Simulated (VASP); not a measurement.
Cl, 1 atom in the cell. It takes space group Fm-3m (No. 225, cubic). The conventional cell has a = 3.549 Å, b = 3.549 Å, c = 3.549 Å, α = 90.00°, β = 90.00°, γ = 90.00°. Within 3.3 Å of Cl (site symmetry m-3m) lie 12 Cl at 2.51 Å. 

```yaml
Program: VASP 6.6.1
Task: relaxation of cell and atoms
Functional: LDA
Potentials_or_basis: VASP PAW LDA potentials, release 64 (Cl)
Cutoff: 500 eV
k_mesh: 17 × 17 × 17
Occupations: fermi-dirac, width 0.1 eV
Spin: no spin polarisation
Target_pressure: 81 GPa
Dipole_correction: no
Further_INCAR_settings: ALGO = Normal; EDIFF = 1e-07; IBRION = 2; EDIFFG = -0.005; NSW = 32; ISIF = 3
```

Potentials or basis: VASP PAW LDA potentials, release 64 (Cl).

Launch:

```sh
$ cat potpaw_LDA.64/Cl/POTCAR > POTCAR
$ mpirun -np 1 vasp_std > vasp.out
```

Hardware: 1 thread of Intel Xeon 8481C, on a shared host.

Question: Estimate the wall time of this run.

Answer: It took 23 s on 1 thread of Intel Xeon 8481C (shared host), peak memory 0.11 GiB. Counts: scf iterations 23, k points 165, ion steps 3.
